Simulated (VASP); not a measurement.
Runs of VASP 6.6.1 on Al3GaN4. The structure is that of space group P4/mmm (No. 123), or close to it. The cells are those of the table. 

| task | spin | cell | k mesh | cutoff (eV) | smearing | gap on the mesh (eV) | pressure (GPa) | largest force (eV/Å) |
| --- | --- | --- | --- | --- | --- | --- | --- | --- |
| single point | collinear, ferromagnetic start | a = 3.352, b = 3.352, c = 9.482 Å, 8 atoms | 6 × 6 × 2 | 520 | gaussian 0.1 eV | none | -40.4 | 0.43 |
| single point | off | a = 3.352, b = 3.352, c = 9.482 Å, 8 atoms | 6 × 6 × 2 | 520 | gaussian 0.1 eV | none | -40.4 | 0.43 |
| single point | off | a = 2.914, b = 2.914, c = 8.261 Å, 8 atoms | 10 × 10 × 4 | 520 | gaussian 0.02 eV | 2.32 | (a) | 0.03 |
| relaxation of cell and atoms | off | relaxed from a = 3.352, b = 3.352, c = 9.482 Å, 8 atoms | 6 × 6 × 2 | 600 | gaussian 0.1 eV | 2.31 | -0.2 | 0.03 |
| single point | off | a = 2.915, b = 2.915, c = 8.259 Å, 8 atoms | 6 × 6 × 2 | 520 | gaussian 0.1 eV | 2.32 | 0.0 | 0.02 |

Alike in all rows: level PBE; potentials or basis VASP PAW PBE potentials, release 64 (Al, Ga_d, N).

Task: Fill in the values left out.

Result: (a) 0.1.

A k mesh can miss the band edges, and the runs leave out spin-orbit coupling on Ga.

A gap of «none» marks levels without a gap at the run's occupations.

Wall-clock times with 8 atoms in the input: PBE single point (4 runs), 36 s to 3 min each; PBE cell relaxation, 6.4 min. They ran on one MPI rank of Intel Xeon Platinum 8488C (Sapphire Rapids). Launch command: `mpirun -np 1 vasp_std > vasp.out`. The times give a sense of scale, and aren't a controlled comparison. The hosts were shared with other jobs, which can slow a run.
